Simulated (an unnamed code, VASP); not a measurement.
## One calculation of Pd, two programs

```
Pd
1.0
     2.84243    0.00000    0.00000
    -1.42121    2.46161    0.00000
     0.00000    0.00000    9.40158
Pd
4
Cartesian
  0.0000 0.0000 9.4016
  0.0000 0.0000 4.7008
  0.0000 1.6411 2.3504
  1.4212 0.8205 7.0512
```

Alike in both runs: task single point; functional RPBE; k mesh 14 × 14 × 4; occupations fermi-dirac, width 0.05 eV; collinear spin.

|  | VASP | unnamed code |
| --- | --- | --- |
| version | VASP 6.6.1 | unnamed code |
| potentials or method | VASP PAW PBE potentials, release 64 (Pd) | plane waves (420 eV) with PAW, scalar-relativistic |
| plane-wave cutoff (eV) | 520 | 420 |
| valence electrons in the cell | 40 | 72 |

VASP gave:

| Item | Value |
| --- | --- |
| pressure (GPa) | -5.1 |
| traceless stress, the component that is largest in VASP (GPa) | -0.50 |
| net moment per atom (μB) | 0.40 |
| size of the moment on the site where the two differ most (μB) | 0.41 |

Which values does the unnamed code return?

Pressure (GPa): -4.9; traceless stress, the component that is largest in VASP (GPa): -0.49; net moment per atom (μB): 0.40; size of the moment on the site where the two differ most (μB): 0.42.

VASP's potentials were made for PBE, not for RPBE. Site moments also hang on the region over which each program counts them. VASP's potentials hold 40 valence electrons a cell and the unnamed code's 72, so a difference there can come from the potentials and not from the codes.
